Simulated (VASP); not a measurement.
# SiO2 (P1) in VASP: notebook

SiO2 is run at these levels: PBE+D3(BJ); tasks: single point.

Everything below comes from runs of VASP 6.6.1. Logs are shortened: lines on timing, memory, paths and dates and some standing lists are left out, and cuts for length are marked.

## Step 1: The cell of the first run

The typed cell holds 9 atoms: a = 4.433 Å, b = 4.640 Å, c = 5.423 Å, α = 90.00°, β = 90.00°, γ = 124.70°.

## Step 2: Single point, PBE+D3(BJ)

Input file INCAR:

```
PREC = Accurate
ENCUT = 600
EDIFF = 1E-6
ISMEAR = 0
SIGMA = 0.05
LREAL = False
LASPH = True
NELM = 120
ALGO = Normal
ISIF = 2
LWAVE = False
LCHARG = False
GGA = PE
IVDW = 12
NBANDS = 34
GGA_COMPAT = False
```

Input file KPOINTS:

```
Automatic mesh
0
Gamma
  6 6 4
```

Input file POSCAR:

```
SiO2
1.0
    4.4257334947     -0.2458740830      0.0000000000
   -2.4257999494      3.9557346783      0.0000000000
    0.0000000000      0.0000000000      5.4226224950
Si O
3 6
Direct
    0.4662493943      0.0000000000      0.6666666667
    0.0000000000      0.4662493943      0.3333333333
    0.5337506057      0.5337506057      0.0000000000
    0.2737061067      0.4101938265      0.2200185250
    0.5898061735      0.8635122802      0.8866851916
    0.1364877198      0.7262938933      0.5533518583
    0.4101938265      0.2737061067      0.7799814750
    0.8635122802      0.5898061735      0.1133148084
    0.7262938933      0.1364877198      0.4466481417
```

Potentials or basis: VASP PAW PBE potentials, release 64 (Si, O).

Run with:

```console
$ cat potpaw_PBE.64/Si/POTCAR potpaw_PBE.64/O/POTCAR > POTCAR
$ mpirun -np 1 vasp_std > vasp.out
```

OUTCAR:

```text
PREC = Accurate
   ENCUT = 600
   EDIFF = 1E-6
   ISMEAR = 0
   LREAL = False
   LASPH = True
   NELM = 120
   ISIF = 2
   GGA = PE
   IVDW = 12
 IVDW          = 12

 ion  position               nearest neighbor table
   1  0.466  0.000  0.667-   6 1.42   9 1.52   7 1.55   5 1.59   2 2.78   2 2.80   3 2.94   3 2.96

   2  0.000  0.466  0.333-   9 1.44   4 1.51   6 1.55   8 1.59   1 2.78   1 2.80   3 2.85   3 2.89

   3  0.534  0.534  0.000-   8 1.47   4 1.53   5 1.53   7 1.56   2 2.85   2 2.89   1 2.94   1 2.96

   4  0.274  0.410  0.220-   2 1.51   3 1.53
   5  0.590  0.864  0.887-   3 1.53   1 1.59
   6  0.136  0.726  0.553-   1 1.42   2 1.55
   7  0.410  0.274  0.780-   1 1.55   3 1.56
   8  0.864  0.590  0.113-   3 1.47   2 1.59
   9  0.726  0.136  0.447-   2 1.44   1 1.52

  LATTYP: Found a simple monoclinic cell.
 ALAT       =     4.2145936723
 B/A-ratio  =     1.2866299617
 C/A-ratio  =     1.0517165860
 COS(beta)  =    -0.4249682065

  Lattice vectors:

 A1 = (   1.9999335453,   3.7098605953,   0.0000000000)
 A2 = (   0.0000000000,   0.0000000000,  -5.4226224950)
 A3 = (  -4.4257334947,   0.2458740830,   0.0000000000)

Analysis of symmetry for initial positions (statically):
=====================================================================
 Subroutine PRICEL returns:
 Original cell was already a primitive cell.

 Routine SETGRP: Setting up the symmetry group for a
 simple monoclinic supercell.

 Subroutine GETGRP returns: Found  1 space group operations
 (whereof  1 operations were pure point group operations)
 out of a pool of  4 trial point group operations.

The static configuration has the point symmetry C_1 .

Analysis of symmetry for dynamics (positions and initial velocities):
=====================================================================
 Subroutine PRICEL returns:
 Original cell was already a primitive cell.

 Routine SETGRP: Setting up the symmetry group for a
 simple monoclinic supercell.

 Subroutine GETGRP returns: Found  1 space group operations
 (whereof  1 operations were pure point group operations)
 out of a pool of  4 trial point group operations.

The dynamic configuration has the point symmetry C_1 .

 Subroutine INISYM returns: Found  1 space group operations
 (whereof  1 operations are pure point group operations),
[... 113 lines left out ...]
   NSW    =      0    number of steps for IOM
   IBRION =     -1    ionic relax: 0-MD 1-quasi-New 2-CG
   NFREE  =      0    steps in history (QN), initial steepest desc. (CG)
   ISIF   =      2    stress and relaxation
   ISYM   =      2    0-nonsym 1-usesym 2-fastsym
   POTIM  = 0.5000    time-step for ionic-motion
   TEBEG  =    0.0;   TEEND  =   0.0 temperature during run
   PSTRESS=    0.0 pullay stress
   NELECT =      48.0000    total number of electrons
   NUPDOWN=      -1.0000    fix difference up-down
   EMIN   =  10.00;   EMAX   =-10.00  energy-range for DOS
   EFERMI =   0.00;   METHOD = LEGACY
   ISMEAR =     0;   SIGMA  =   0.05  broadening in eV -4-tet -1-fermi 0-gaus
   EFERMI_NEDOS =   21; number of points for ismear=-14 and -15
   IALGO  =     38    algorithm
   IMIX   =      4    mixing-type and parameters
     AMIX     =   0.40;   BMIX     =  1.00
     AMIX_MAG =   1.60;   BMIX_MAG =  1.00
  volume/ion in A,a.u.               =      10.19        68.76
  Fermi-wavevector in a.u.,A,eV,Ry     =   1.319368  2.493244 23.684090  1.740732
  Thomas-Fermi vector in A             =   2.449271
   LORBIT       =      0    0 simple, 1 ext, 2 COOP (PROOUT), +10 PAW based schemes
   GGA     = PE    functional components
   LHFCALC =     F    Hartree Fock is set to
   AEXX    =    0.0000 exact exchange contribution
   IVDW    =    12    specifies the selected vdW correction
   LEPSILON=     F    determine dielectric tensor
   LRPA    =     F    only Hartree local field effects (RPA)
 non-spin polarized calculation
 Gauss-broadening in eV      SIGMA  =   0.05
  energy-cutoff  :      600.00
  volume of cell :       91.70
 maximum number of plane-waves:      3080
   NGX = 17   NGY = 19   NGZ = 21

 number of electron      47.9999993 magnetization

 Free energy of the ion-electron system (eV)
  ---------------------------------------------------
  ext. energy  EPLUGINS =         0.00000000
  ---------------------------------------------------
  free energy    TOTEN  =       -66.20372551 eV

  energy without entropy =      -66.20372551  energy(sigma->0) =      -66.20372551

 E-fermi :   3.2491     XC(G=0): -10.2104

 val. band max:        2.9334490349   @ k =   0.3333   0.1667   0.0000
 cond. band min:       9.9426149295   @ k =   0.0000   0.0000   0.0000
 fundamental gap:      7.0091658946
 Fermi energy:         3.2490710498

 k-point     1 :       0.0000    0.0000    0.0000
  band No.  band energies     occupation
      1     -17.7451      2.00000
      2     -16.1256      2.00000
      3     -15.4890      2.00000
      4     -14.8958      2.00000
      5     -14.6156      2.00000
      6     -14.2915      2.00000
[... 877 lines left out ...]
     33      16.3301      0.00000
     34      16.6573      0.00000

 [... further k-points ...]

------------------------ aborting loop because EDIFF is reached ----------------------------------------

 Edisp (eV)   -1.62796

 E8    (eV) :    -0.5595

  FORCE on cell =-STRESS in cart. coord.  units (eV):
  Direction    XX          YY          ZZ          XY          YZ          ZX
  --------------------------------------------------------------------------------------
  -------------------------------------------------------------------------------------
  Total      38.48637    38.97717    28.42128    11.28196    -0.00536    -1.55086
  in kB     672.43378   681.00902   496.57648   197.11838    -0.09364   -27.09660
  external pressure =      616.67 kB  Pullay stress =        0.00 kB

 VOLUME and BASIS-vectors are now :
 -----------------------------------------------------------------------------
  energy-cutoff  :      600.00
  volume of cell :       91.70
      direct lattice vectors                 reciprocal lattice vectors
     4.425733495 -0.245874083  0.000000000     0.233920613  0.143448603  0.000000000
    -2.425799949  3.955734678  0.000000000     0.014539655  0.261713785  0.000000000
     0.000000000  0.000000000  5.422622495     0.000000000  0.000000000  0.184412616

 POSITION                                       TOTAL-FORCE (eV/Angst)
 -----------------------------------------------------------------------------------
      2.06350     -0.11464      3.61508         3.897244      4.643378      6.098218
     -1.13103      1.84436      1.80754        -0.445347      5.640811     -3.098383
      1.06747      1.98014      0.00000        -2.726776     -0.550931     -2.919078
      0.21630      1.55532      1.19308         1.613209     -1.990455      1.130911
      0.51562      3.27081      4.80816        -0.251962      3.125333     -0.376146
     -1.15779      2.83947      3.00062        -6.861698     -6.272856     -2.623571
      1.15145      0.98185      4.22955        -1.641003      0.017041     -0.977658
      2.39092      2.12080      0.61446         6.641837      1.773321      2.027999
      2.88329      0.36133      2.42200        -0.225504     -6.385641      0.737708
 -----------------------------------------------------------------------------------
    total drift:                               -0.000088      0.000351      0.000077

  FREE ENERGIE OF THE ION-ELECTRON SYSTEM (eV)
  ---------------------------------------------------
  free  energy   TOTEN  =       -67.8316850041 eV

  energy  without entropy=      -67.8316850041  energy(sigma->0) =      -67.83168500
```

OSZICAR:

```text
N       E                     dE             d eps       ncg     rms          rms(c)
DAV:   1     0.300529968884E+03    0.30053E+03   -0.28750E+04  5168   0.151E+03
DAV:   2    -0.615257270287E+02   -0.36206E+03   -0.35017E+03  6596   0.334E+02
DAV:   3    -0.778873606774E+02   -0.16362E+02   -0.16304E+02  6576   0.730E+01
DAV:   4    -0.780415441946E+02   -0.15418E+00   -0.15409E+00  6352   0.791E+00
DAV:   5    -0.780433712839E+02   -0.18271E-02   -0.18266E-02  6560   0.849E-01    0.326E+01
DAV:   6    -0.664737845407E+02    0.11570E+02   -0.34666E+01  5826   0.337E+01    0.162E+01
DAV:   7    -0.662284849157E+02    0.24530E+00   -0.17445E+00  6528   0.705E+00    0.538E+00
DAV:   8    -0.661944917905E+02    0.33993E-01   -0.12597E-01  6210   0.243E+00    0.199E+00
DAV:   9    -0.662023609702E+02   -0.78692E-02   -0.40017E-02  6360   0.127E+00    0.314E-01
DAV:  10    -0.662033316357E+02   -0.97067E-03   -0.19683E-03  5946   0.275E-01    0.140E-01
DAV:  11    -0.662036928569E+02   -0.36122E-03   -0.42528E-04  5760   0.137E-01    0.455E-02
DAV:  12    -0.662037094895E+02   -0.16633E-04   -0.32459E-05  6538   0.387E-02    0.207E-02
DAV:  13    -0.662037249376E+02   -0.15448E-04   -0.15252E-05  5488   0.240E-02    0.653E-03
DAV:  14    -0.662037255098E+02   -0.57221E-06   -0.68320E-07  4582   0.714E-03
   1 F= -.67831685E+02 E0= -.67831685E+02  d E =-.278558E-20
```

Wall time 6.9 min (1 thread of Oxide Virtual Turin-like, shared host); peak memory 0.35 GiB.

What came out:

| Quantity | Value |
| --- | --- |
| Free energy | -67.8317 eV |
| Pressure | 61.7 GPa |
| Largest force | 9.660 eV/Å |
| Band gap on the k mesh | 7.01 eV (least direct gap 7.33 eV) |
| Dispersion energy per atom | -0.181 eV |

Forces on the atoms (eV/Å):
```
Si   3.897  4.643  6.098
Si  -0.445  5.641 -3.098
Si  -2.727 -0.551 -2.919
O    1.613 -1.990  1.131
O   -0.252  3.125 -0.376
O   -6.862 -6.273 -2.624
O   -1.641  0.017 -0.978
O    6.642  1.773  2.028
O   -0.226 -6.386  0.738
```

Caveat: the stress differs along the axes, from 50 to 68 GPa; forces of over 1 eV/Å act on the atoms, so gaps and moduli don't describe the material at rest.

(Continued in part 2 of 2.)
